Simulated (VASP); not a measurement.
# Mg (I4/mmm) in VASP: notebook

Runs on Mg. Level: LDA. Tasks: single point.

Program: VASP 6.6.1. These are calculated values, not measurements. Logs are shortened: lines on timing, memory, paths and dates and some standing lists are left out, and cuts for length are marked.

### Step 1. The cell of the first run

It takes space group I4/mmm (No. 139, tetragonal). The conventional cell has a = 3.457 Å, b = 3.457 Å, c = 3.723 Å, α = 90.00°, β = 90.00°, γ = 90.00°. Mg (site symmetry 4/mmm) has 14 Mg at 3.07 to 3.72 Å within 4.0 Å.

### Step 2. Single point, LDA (strain -0.025 along x and y, +0.050 along z)

INCAR

```
PREC = Accurate ; ENCUT = 520
EDIFF = 1E-6 ; ISMEAR = 0
SIGMA = 0.15 ; LREAL = F
LASPH = T ; NELM = 80
ALGO = Normal ; ISIF = 2
LWAVE = F ; LCHARG = F
NBANDS = 7
```

KPOINTS

```
regular mesh
0
Gamma
  18 18 18
```

POSCAR

```
Mg
1.0
   -1.7284453843      1.7284453843      1.8614027215
    1.7284453843     -1.7284453843      1.8614027215
    1.7284453843      1.7284453843     -1.8614027215
Mg
1
Direct
    0.0000000000      0.0000000000      0.0000000000
```

Potentials or basis: VASP PAW LDA potentials, release 64 (Mg).

On the command line:

```bash
$ cat potpaw_LDA.64/Mg/POTCAR > POTCAR
$ mpirun -np 1 vasp_std > vasp.out
```

OUTCAR:

```text
PREC = Accurate
   ENCUT = 520
   EDIFF = 1E-6
   ISMEAR = 0
   LREAL = F
   LASPH = T
   NELM = 80
   ISIF = 2

 ion  position               nearest neighbor table
   1  0.000  0.000  0.000-

  LATTYP: Found a body centered tetragonal cell.
 ALAT       =     3.4568907686
 C/A-ratio  =     1.0769230769

  Lattice vectors:

 A1 = (  -1.7284453843,   1.7284453843,   1.8614027215)
 A2 = (   1.7284453843,  -1.7284453843,   1.8614027215)
 A3 = (   1.7284453843,   1.7284453843,  -1.8614027215)

Analysis of symmetry for initial positions (statically):
=====================================================================
 Subroutine PRICEL returns:
 Original cell was already a primitive cell.

 Routine SETGRP: Setting up the symmetry group for a
 body centered tetragonal supercell.

 Subroutine GETGRP returns: Found 16 space group operations
 (whereof 16 operations were pure point group operations)
 out of a pool of 16 trial point group operations.

The static configuration has the point symmetry D_4h.

Analysis of symmetry for dynamics (positions and initial velocities):
=====================================================================
 Subroutine PRICEL returns:
 Original cell was already a primitive cell.

 Routine SETGRP: Setting up the symmetry group for a
 body centered tetragonal supercell.

 Subroutine GETGRP returns: Found 16 space group operations
 (whereof 16 operations were pure point group operations)
 out of a pool of 16 trial point group operations.

The dynamic configuration has the point symmetry D_4h.

 Subroutine INISYM returns: Found 16 space group operations
 (whereof 16 operations are pure point group operations),
 and found     1 'primitive' translations

----------------------------------------------------------------------------------------

                                     Primitive cell

  volume of cell :      22.2439

  direct lattice vectors                    reciprocal lattice vectors
    -1.728445384  1.728445384  1.861402721     0.000000000  0.289277292  0.268614628
     1.728445384 -1.728445384  1.861402721     0.289277292  0.000000000  0.268614628
     1.728445384  1.728445384 -1.861402721     0.289277292  0.289277292  0.000000000

  length of vectors
     3.072436653  3.072436653  3.072436653     0.394759636  0.394759636  0.409099870

[... 76 lines left out ...]
   ENCUT  =  520.0 eV  38.22 Ry    6.18 a.u.   5.71  5.71  5.71*2*pi/ulx,y,z
   NELM   =     80;   NELMIN=  2; NELMDL= -5     # of ELM steps
   EDIFF  = 0.1E-05   stopping-criterion for ELM
   LREAL  =      F    real-space projection
   EDIFFG = 0.1E-04   stopping-criterion for IOM
   NSW    =      0    number of steps for IOM
   IBRION =     -1    ionic relax: 0-MD 1-quasi-New 2-CG
   NFREE  =      0    steps in history (QN), initial steepest desc. (CG)
   ISIF   =      2    stress and relaxation
   ISYM   =      2    0-nonsym 1-usesym 2-fastsym
   POTIM  = 0.5000    time-step for ionic-motion
   TEBEG  =    0.0;   TEEND  =   0.0 temperature during run
   PSTRESS=    0.0 pullay stress
   NELECT =       2.0000    total number of electrons
   NUPDOWN=      -1.0000    fix difference up-down
   EMIN   =  10.00;   EMAX   =-10.00  energy-range for DOS
   EFERMI =   0.00;   METHOD = LEGACY
   ISMEAR =     0;   SIGMA  =   0.15  broadening in eV -4-tet -1-fermi 0-gaus
   EFERMI_NEDOS =   21; number of points for ismear=-14 and -15
   IALGO  =     38    algorithm
   IMIX   =      4    mixing-type and parameters
     AMIX     =   0.40;   BMIX     =  1.00
     AMIX_MAG =   1.60;   BMIX_MAG =  1.00
  volume/ion in A,a.u.               =      22.24       150.11
  Fermi-wavevector in a.u.,A,eV,Ry     =   0.733411  1.385946  7.318467  0.537892
  Thomas-Fermi vector in A             =   1.826113
   LORBIT       =      0    0 simple, 1 ext, 2 COOP (PROOUT), +10 PAW based schemes
   GGA     = CA    functional components
   LHFCALC =     F    Hartree Fock is set to
   AEXX    =    0.0000 exact exchange contribution
   IVDW    =     0    specifies the selected vdW correction
   LEPSILON=     F    determine dielectric tensor
   LRPA    =     F    only Hartree local field effects (RPA)
 non-spin polarized calculation
 Gauss-broadening in eV      SIGMA  =   0.15
  energy-cutoff  :      520.00
  volume of cell :       22.24
 maximum number of plane-waves:       619
   NGX = 11   NGY = 11   NGZ = 11

 number of electron       2.0000000 magnetization

 Free energy of the ion-electron system (eV)
  ---------------------------------------------------
  ext. energy  EPLUGINS =         0.00000000
  ---------------------------------------------------
  free energy    TOTEN  =        -1.78115070 eV

  energy without entropy =       -1.77667372  energy(sigma->0) =       -1.77891221

 E-fermi :   2.6568     XC(G=0):  -8.7853

 val. band max:        2.6483732534   @ k =   0.3889   0.3889   0.0556
 cond. band min:       2.6746169093   @ k =  -0.1667  -0.4444   0.1111
 fundamental gap:      0.0262436559
 Fermi energy:         2.6568110192

 k-point     1 :       0.0000    0.0000    0.0000
  band No.  band energies     occupation
      1      -4.4184      2.00000
      2      15.3747      0.00000
      3      15.3747      0.00000
      4      16.8020      0.00000
      5      17.1218      0.00000
      6      17.4688      0.00000
      7      17.8131      0.00000
[... 221 lines left out ...]
 k-point    24 :      -0.2222    0.0556   -0.0000
  band No.  band energies     occupation
      1      -3.4590      2.00000
      2       9.8540      0.00000
      3      13.1681      0.00000
      4      13.6470      0.00000
      5      15.9695      0.00000
      6      16.1741      0.00000
      7      17.8560      0.00000

 [... further k-points ...]

------------------------ aborting loop because EDIFF is reached ----------------------------------------

  FORCE on cell =-STRESS in cart. coord.  units (eV):
  Direction    XX          YY          ZZ          XY          YZ          ZX
  --------------------------------------------------------------------------------------
  -------------------------------------------------------------------------------------
  Total       -0.2157191     -0.2157191     -0.1593855      0.0000000      0.0000000      0.0000000
  in kB      -15.5377262    -15.5377262    -11.4801556      0.0000000      0.0000000      0.0000000
  external PRESSURE =     -14.1852027 kB  Pullay stress =       0.0000000 kB

 VOLUME and BASIS-vectors are now :
 -----------------------------------------------------------------------------
  energy-cutoff  :      520.00
  volume of cell :       22.24
      direct lattice vectors                 reciprocal lattice vectors
    -1.728445384  1.728445384  1.861402721     0.000000000  0.289277292  0.268614628
     1.728445384 -1.728445384  1.861402721     0.289277292  0.000000000  0.268614628
     1.728445384  1.728445384 -1.861402721     0.289277292  0.289277292  0.000000000

 POSITION                                       TOTAL-FORCE (eV/Angst)
 -----------------------------------------------------------------------------------
      0.00000      0.00000      0.00000         0.000000      0.000000     -0.000000
 -----------------------------------------------------------------------------------
    total drift:                                0.000000      0.000000      0.000000

  FREE ENERGIE OF THE ION-ELECTRON SYSTEM (eV)
  ---------------------------------------------------
  free  energy   TOTEN  =        -1.7811507002 eV

  energy  without entropy=       -1.7766737199  energy(sigma->0) =       -1.77891221
```

OSZICAR:

```text
N       E                     dE             d eps       ncg     rms          rms(c)
DAV:   1    -0.109827585425E+01   -0.10983E+01   -0.77933E+02  7252   0.192E+02
DAV:   2    -0.179032976252E+01   -0.69205E+00   -0.66190E+00  8806   0.112E+01
DAV:   3    -0.179296073412E+01   -0.26310E-02   -0.26293E-02  8386   0.769E-01
DAV:   4    -0.179296457679E+01   -0.38427E-05   -0.38428E-05  9709   0.233E-02
DAV:   5    -0.179296458803E+01   -0.11244E-07   -0.10821E-07  8666   0.748E-04    0.663E-01
DAV:   6    -0.178634485449E+01    0.66197E-02   -0.39857E-04  7623   0.960E-02    0.421E-01
DAV:   7    -0.178115341861E+01    0.51914E-02   -0.14500E-03  7084   0.177E-01    0.221E-02
DAV:   8    -0.178115115614E+01    0.22625E-05   -0.85610E-06 10276   0.153E-02    0.523E-03
DAV:   9    -0.178115070022E+01    0.45592E-06   -0.32066E-07  6545   0.234E-03
   1 F= -.17811507E+01 E0= -.17789122E+01  d E =-.447698E-02
```

stdout:

```text
POSCAR found type information on POSCAR Mg
 POSCAR found :  1 types and       1 ions
 scaLAPACK will be used
 LDA part: xc-table for (Slater(with rela. corr.)+CA(PZ))
 , standard interpolation
 POSCAR, INCAR and KPOINTS ok, starting setup
 FFT: planning ... GRIDC
 FFT: planning ... GRID_SOFT
 FFT: planning ... GRID
 WAVECAR not read
 entering main loop
```

Wall time 17 s (1 thread of Intel Xeon 8481C, shared host); peak memory 0.19 GiB.

Results:

```
Free energy            : -1.7812 eV
Pressure               : -1.4 GPa
Band gap on the k mesh : zero (bands 1 and 2 overlap by 3.97 eV)
```

Stress tensor (GPa, compression positive):
```
-1.55  0.00  0.00
 0.00 -1.55  0.00
 0.00  0.00 -1.15
```

Caveat: the cell differs from its parent crystal (strain -0.025 along x and y, +0.050 along z).

### Step 3. Single point, LDA (strain +0.025 along x and y, -0.050 along z)

INCAR

```
SYSTEM = Mg
ALGO = Fast
EDIFF = 1E-6
ENCUT = 520
GGA = CA
ISIF = 2
ISMEAR = 0
LASPH = .True.
LCHARG = .True.
LELF = .True.
LREAL = .False.
LVHAR = .True.
LWAVE = .False.
NBANDS = 7
NELM = 60
PREC = Accurate
SIGMA = 0.15
```

KPOINTS

```
k-points
0
Gamma
  18 18 18
  0 0 0
```

POSCAR

```
Mg
1.0
   -1.8170836091      1.8170836091      1.6841262719
    1.8170836091     -1.8170836091      1.6841262719
    1.8170836091      1.8170836091     -1.6841262719
Mg
1
Direct
    0.0000000000      0.0000000000      0.0000000000
```

Potentials or basis: VASP PAW LDA potentials, release 64 (Mg).

On the command line:

```bash
$ cat potpaw_LDA.64/Mg/POTCAR > POTCAR
$ mpirun -np 1 vasp_std > vasp.out
```

OUTCAR:

```text
SYSTEM = Mg
   EDIFF = 1E-6
   ENCUT = 520
   GGA = CA
   ISIF = 2
   ISMEAR = 0
   LASPH = .True.
   LREAL = .False.
   NELM = 60
   PREC = Accurate

 ion  position               nearest neighbor table
   1  0.000  0.000  0.000-

  LATTYP: Found a body centered tetragonal cell.
 ALAT       =     3.6341672182
 C/A-ratio  =     0.9268292683

  Lattice vectors:

 A1 = (  -1.8170836091,   1.8170836091,   1.6841262719)
 A2 = (   1.8170836091,  -1.8170836091,   1.6841262719)
 A3 = (   1.8170836091,   1.8170836091,  -1.6841262719)

Analysis of symmetry for initial positions (statically):
=====================================================================
 Subroutine PRICEL returns:
 Original cell was already a primitive cell.

 Routine SETGRP: Setting up the symmetry group for a
 body centered tetragonal supercell.

 Subroutine GETGRP returns: Found 16 space group operations
 (whereof 16 operations were pure point group operations)
 out of a pool of 16 trial point group operations.

The static configuration has the point symmetry D_4h.
[... 159 lines left out ...]

 E-fermi :   2.6424     XC(G=0):  -8.7852

 val. band max:        2.6416089889   @ k =   0.5000   0.3889   0.0000
 cond. band min:       2.6460715488   @ k =  -0.2778  -0.4444   0.2222
 fundamental gap:      0.0044625599
 Fermi energy:         2.6423891335

 k-point     1 :       0.0000    0.0000    0.0000
  band No.  band energies     occupation
      1      -4.4184      2.00000
      2      14.8106      0.00000
      3      16.3783      0.00000
      4      16.3783      0.00000
      5      17.0543      0.00000
      6      17.2165      0.00000
      7      17.2166      0.00000
[... 221 lines left out ...]
 k-point    24 :      -0.2222    0.0556    0.0000
  band No.  band energies     occupation
      1      -3.4552      2.00000
      2      10.6728      0.00000
      3      11.7553      0.00000
      4      13.9096      0.00000
      5      14.6580      0.00000
      6      17.0030      0.00000
      7      18.9098      0.00000

 [... further k-points ...]

------------------------ aborting loop because EDIFF is reached ----------------------------------------

  FORCE on cell =-STRESS in cart. coord.  units (eV):
  Direction    XX          YY          ZZ          XY          YZ          ZX
  --------------------------------------------------------------------------------------
  -------------------------------------------------------------------------------------
  Total       -0.1950018     -0.1950018     -0.1768864      0.0000000      0.0000000      0.0000000
  in kB      -14.0463925    -14.0463925    -12.7415037      0.0000000      0.0000000      0.0000000
  external PRESSURE =     -13.6114296 kB  Pullay stress =       0.0000000 kB

 VOLUME and BASIS-vectors are now :
 -----------------------------------------------------------------------------
  energy-cutoff  :      520.00
  volume of cell :       22.24
      direct lattice vectors                 reciprocal lattice vectors
    -1.817083609  1.817083609  1.684126272     0.000000000  0.275166205  0.296889852
     1.817083609 -1.817083609  1.684126272     0.275166205  0.000000000  0.296889852
     1.817083609  1.817083609 -1.684126272     0.275166205  0.275166205  0.000000000

 POSITION                                       TOTAL-FORCE (eV/Angst)
 -----------------------------------------------------------------------------------
      0.00000      0.00000      0.00000        -0.000000      0.000000     -0.000000
 -----------------------------------------------------------------------------------
    total drift:                                0.000000      0.000000      0.000000

  FREE ENERGIE OF THE ION-ELECTRON SYSTEM (eV)
  ---------------------------------------------------
  free  energy   TOTEN  =        -1.7789131652 eV

  energy  without entropy=       -1.7735005875  energy(sigma->0) =       -1.77620688
```

OSZICAR:

```text
N       E                     dE             d eps       ncg     rms          rms(c)
DAV:   1    -0.112535084464E+01   -0.11254E+01   -0.78416E+02  7287   0.193E+02
DAV:   2    -0.178827901323E+01   -0.66293E+00   -0.63954E+00  8841   0.112E+01
DAV:   3    -0.179067369795E+01   -0.23947E-02   -0.23940E-02  8512   0.746E-01
DAV:   4    -0.179067753682E+01   -0.38389E-05   -0.38390E-05  9737   0.226E-02
DAV:   5    -0.179067754456E+01   -0.77431E-08   -0.77813E-08  8470   0.654E-04    0.662E-01
RMM:   6    -0.178408261940E+01    0.65949E-02   -0.29388E-04  6726   0.940E-02    0.420E-01
RMM:   7    -0.177890991571E+01    0.51727E-02   -0.11413E-03  7250   0.185E-01    0.217E-02
RMM:   8    -0.177891335356E+01   -0.34379E-05   -0.52022E-05  7220   0.395E-02    0.539E-03
RMM:   9    -0.177891316523E+01    0.18834E-06   -0.29781E-06  7432   0.102E-02
   1 F= -.17789132E+01 E0= -.17762069E+01  d E =-.541258E-02
```

stdout:

```text
POSCAR found type information on POSCAR Mg
 POSCAR found :  1 types and       1 ions
 scaLAPACK will be used
 LDA part: xc-table for (Slater(with rela. corr.)+CA(PZ))
 , standard interpolation
 POSCAR, INCAR and KPOINTS ok, starting setup
 FFT: planning ... GRIDC
 FFT: planning ... GRID_SOFT
 FFT: planning ... GRID
 WAVECAR not read
 entering main loop
```

Run time: 27 s. Hardware: 1 thread of Intel Xeon 8481C, shared host; peak memory 0.19 GiB.

Results:

- Free energy: -1.7789 eV
- Pressure: -1.4 GPa
- Band gap on the k mesh: zero (bands 1 and 2 overlap by 4.63 eV)

Stress tensor (GPa, compression positive):
```
-1.40  0.00  0.00
 0.00 -1.40  0.00
 0.00  0.00 -1.27
```

Levels at points of the mesh, in eV from the Fermi level:
```tsv
k point	band 1	band 2	band 3	band 4	band 5
(0.00, 0.00, 0.00)	-7.06	12.17	13.74	13.74	14.41
(0.50, 0.00, 0.00)	-1.37	-0.73	8.33	9.06	9.93
(0.50, 0.50, 0.00)	-1.71	-1.29	9.71	10.36	11.44
(0.50, 0.50, 0.50)	3.34	3.34	3.73	4.24	5.18
```

Caveat: the cell differs from its parent crystal (strain +0.025 along x and y, -0.050 along z).

[end of part 1 of 2]

The gap in the log of VASP goes by the Fermi energy; the results here count the filled bands.